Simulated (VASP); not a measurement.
A run of VASP 6.6.1:

The input INCAR:

```
PREC     = Accurate       # precision mode
ENCUT    = 400            # plane-wave cutoff, eV
EDIFF    = 1E-6           # SCF threshold, eV
ISMEAR   = 0              # smearing method
SIGMA    = 0.04           # smearing width, eV
LREAL    = F              # projectors in reciprocal space
LASPH    = T              # aspherical terms in the spheres
NELM     = 120            # most SCF steps
ALGO     = Normal         # electronic algorithm
ISIF     = 2              # what is computed and relaxed
LWAVE    = F              # write WAVECAR
LCHARG   = T              # write CHGCAR
LDIPOL   = T            
IDIPOL   = 3            
DIPOL    = 0.5 0.5 0.374
GGA      = PS             # functional
IVDW     = 12             # dispersion correction
LELF     = T              # ELF
LVHAR    = T            
LVACPOTAV= T            
NBANDS   = 20             # bands
GGA_COMPAT= F            
NELMDL   = -8
```

Contents of KPOINTS:

```
regular mesh
0
Gamma
  12 12 1
```

POSCAR

```
Te2W
1.0
    3.3972274774      0.0000000000      0.0000000000
   -1.6986137387      2.9420852979      0.0000000000
    0.0000000000      0.0000000000     25.3200000000
Te W
2 1
Direct
    0.6666666667      0.3333333333      0.3015567315
    0.6666666667      0.3333333333      0.4471785766
    0.3333333333      0.6666666667      0.3743495229
```

Potentials or basis: VASP PAW PBE potentials, release 64 (Te, W_sv).

The run is started by

```console
$ cat potpaw_PBE.64/Te/POTCAR potpaw_PBE.64/W_sv/POTCAR > POTCAR
$ mpirun -np 1 vasp_std > vasp.out
```

Hardware: 1 thread of Intel Xeon 8481C (shared host).

Question: Estimate the wall time of this run.

Answer: Run time: 82 s on 1 thread of Intel Xeon 8481C, on a shared host, peak memory 0.32 GiB. Counts: scf iterations 26, k points 19.
